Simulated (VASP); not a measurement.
Set up this calculation in VASP 6.6.1, as the native input.

- Task: single point
- Functional: PBE
- Potentials or basis: VASP PAW PBE potentials, release 64 (Cd, P, C)
- Cutoff: 520 eV
- k mesh: 2 × 2 × 2
- Occupations: fermi-dirac, width 0.112 eV
- Spin: no spin polarisation
- Dipole correction: no
- Further INCAR settings: LREAL = Auto; ALGO = Normal; EDIFF = 1e-06; NBANDS = 66

The structure of CdP2C lies in POSCAR:

```
CdP2C
1.0
    6.6096883275      0.0000000000      0.0000000000
    0.0000000000      6.6096883275      0.0000000000
    0.0000000000      0.0000000000      5.9718372581
Cd P C
4 8 4
Direct
   -0.0185571534     -0.0290331390      0.0016738567
   -0.0110341058      0.5060221956     -0.0001569031
    0.5166470537      0.0115214207     -0.0073716007
    0.5041759664      0.5076523784     -0.0201408704
   -0.0000627866      0.2439134676      0.3235051319
    0.2468238923      0.0349594396      0.6961656556
    0.0173469601      0.7361949246      0.3302698843
    0.2448770532      0.5156836194      0.6813643480
    0.4949656985      0.2408820085      0.3548033726
    0.7645392263     -0.0162258785      0.6890387032
    0.4823525471      0.7661512539      0.3337885669
    0.7711505819      0.4696316749      0.6753244983
    0.2321286457      0.2526618378      0.5139532220
    0.2437013548      0.7586651218      0.5284743813
    0.7654772433      0.2455816250      0.5145793275
    0.7840422639      0.8017217662      0.4690030687
```

These files were run (other wordings do the same):

INCAR

```
SYSTEM = CdP2C
PREC = Accurate
ENCUT = 520
EDIFF = 1E-6
ISMEAR = -1
SIGMA = 0.112
LREAL = Auto
LASPH = .True.
NELM = 100
ALGO = Normal
ISIF = 2
LWAVE = .False.
LCHARG = .False.
GGA = PE
NBANDS = 66
```

KPOINTS

```
regular mesh
0
Gamma
  2 2 2
  0 0 0
```

Potentials or basis: VASP PAW PBE potentials, release 64 (Cd, P, C).

Run with:

```console
$ cat potpaw_PBE.64/Cd/POTCAR potpaw_PBE.64/P/POTCAR potpaw_PBE.64/C/POTCAR > POTCAR
$ mpirun -np 1 vasp_std > vasp.out
```

It gave:

```
Pressure      : 3.7 GPa
Largest force : 2.963 eV/Å
```

Caveat: the k points lie up to 0.53 Å⁻¹ apart; forces of over 1 eV/Å act on the atoms, so gaps and moduli don't describe the material at rest.

It took 110 s on 1 thread of Intel(R) Xeon(R) 6975P-C (Granite Rapids), on a shared host, peak memory 0.37 GiB.
